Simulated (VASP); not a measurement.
**HfRu3: single point with PBEsol+D3(BJ)**

HfRu3:

```xyz
4
Lattice="3.8770 0.0000 0.0000 0.0000 3.8770 0.0000 0.0000 0.0000 3.8770" Properties=species:S:1:pos:R:3 pbc="T T T"
Hf    0.0000    0.0000    0.0000
Ru    0.0000    1.9385    1.9385
Ru    1.9385    0.0000    1.9385
Ru    1.9385    1.9385    0.0000
```

```yaml
Program: VASP 6.6.1
Task: single point
Functional: PBEsol
Dispersion: D3(BJ)
Potentials_or_basis: VASP PAW PBE potentials, release 64 (Hf_pv, Ru_pv)
Cutoff: 520 eV
k_mesh: 7 × 7 × 7
Occupations: fermi-dirac, width 0.05 eV
Spin: no spin polarisation
Dipole_correction: no
Further_INCAR_settings: ALGO = Normal; EDIFF = 1e-06; NBANDS = 34
```

```
Pressure                   : -2.5 GPa
Band gap on the k mesh     : zero (bands 26 and 27 overlap by 2.91 eV)
Dispersion energy per atom : -0.609 eV
```

Levels at points of the mesh, in eV from the Fermi level:
```
           k point  band 24  band 25  band 26  band 27  band 28  band 29
(0.00, 0.00, 0.00)     0.73     1.97     2.50     2.50     2.50     4.21
```

Run time: 23 s on 1 thread of Intel Xeon 8481C (shared host), peak memory 0.2 GiB.

Caveat: three body term missing; the PAW data sets were made with another functional, which shifts forces and pressure a little; spin-orbit coupling is left out, which moves the levels of the heavy elements.
